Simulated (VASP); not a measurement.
The system is HoHgF4.

```
Ho Hg F
1.0
     3.63192   -3.69458    0.00000
     3.63192    3.69458    0.00000
     0.00000    0.00000    3.39491
Ho Hg F
1 1 4
Direct
  0.00000 0.00000 0.00000
  0.50000 0.50000 0.50000
  0.69180 0.69180 0.00000
  0.79844 0.20156 0.50000
  0.20156 0.79844 0.50000
  0.30820 0.30820 0.00000
```

The cell was generated, and may not be a known phase.

* Program: VASP 6.6.1
* Task: relaxation of cell and atoms
* Functional: PBE
* Potentials or basis: VASP PAW PBE potentials, release 64 (Ho_3, Hg, F), 4f in core
* Cutoff: 600 eV
* k mesh: 4 × 4 × 6
* Occupations: gaussian, width 0.1 eV
* Spin: no spin polarisation

At the start: pressure 20.1 GPa; volume 15.18 Å³/atom.

Task: How do energy, volume and symmetry change on relaxing?

Result: Over 16 steps the energy falls by 506.5 meV/atom and the volume is 19.89 Å³/atom (+31.0 %); space group Cmmm (No. 65, to 0.1 Å) before and after.

The path:
| step | energy change (eV) | largest force (eV/Å) | pressure (GPa) | volume (Å³) |
| --- | --- | --- | --- | --- |
| 1 | 0.0000 | 3.9246 | 20.13 | 91.11 |
| 2 | -2.4759 | 1.5454 | -4.17 | 118.56 |
| 3 | -2.4750 | 1.5916 | -3.75 | 117.30 |
| 4 | -2.8491 | 0.5872 | 0.83 | 112.67 |
| 5 | -2.8692 | 0.3737 | 2.45 | 111.44 |
| 6 | -2.9672 | 0.4041 | 1.57 | 114.24 |
| 7 | -2.9684 | 0.3368 | 1.59 | 113.98 |
| 8 | -3.0066 | 0.2877 | -0.38 | 117.64 |
| 9 | -3.0086 | 0.3098 | -0.94 | 118.74 |
| 10 | -3.0316 | 0.1079 | -0.28 | 118.95 |
| 11 | -3.0325 | 0.1127 | -0.11 | 118.99 |
| 12 | -3.0382 | 0.0207 | 0.23 | 118.77 |
| 13 | -3.0382 | 0.0218 | 0.23 | 118.77 |
| 14 | -3.0386 | 0.0574 | -0.08 | 119.32 |
| 15 | -3.0386 | 0.0498 | -0.02 | 119.20 |
| 16 | -3.0388 | 0.0170 | -0.03 | 119.32 |

Final structure:
```yaml
crystal:
  lattice:
    - [4.04266, -4.20803, 0.00000]
    - [4.04266, 4.20803, 0.00000]
    - [0.00000, 0.00000, 3.50692]
  atoms:
    - { symbol: Ho, position: [0.00000, 0.00000, 0.00000] }
    - { symbol: Hg, position: [0.50000, 0.50000, 0.50000] }
    - { symbol: F, position: [0.73428, 0.73428, 0.00000] }
    - { symbol: F, position: [0.84003, 0.15997, 0.50000] }
    - { symbol: F, position: [0.15997, 0.84003, 0.50000] }
    - { symbol: F, position: [0.26572, 0.26572, 0.00000] }
```

Caveat: the volume moved by over 15 % at a fixed basis, so the end points are rough; an odd number of electrons without spin polarisation forces a metal; a magnetic or distorted state may lie lower; the run has no spin polarisation.

Cost: the PBE cell relaxation behind this (6 atoms in its input) needed 7.2 min of wall time on one MPI rank of Intel Xeon 6975P-C (Granite Rapids). Launch command: `mpirun -np 1 vasp_std > vasp.out`. The host was shared, so the time is rough.
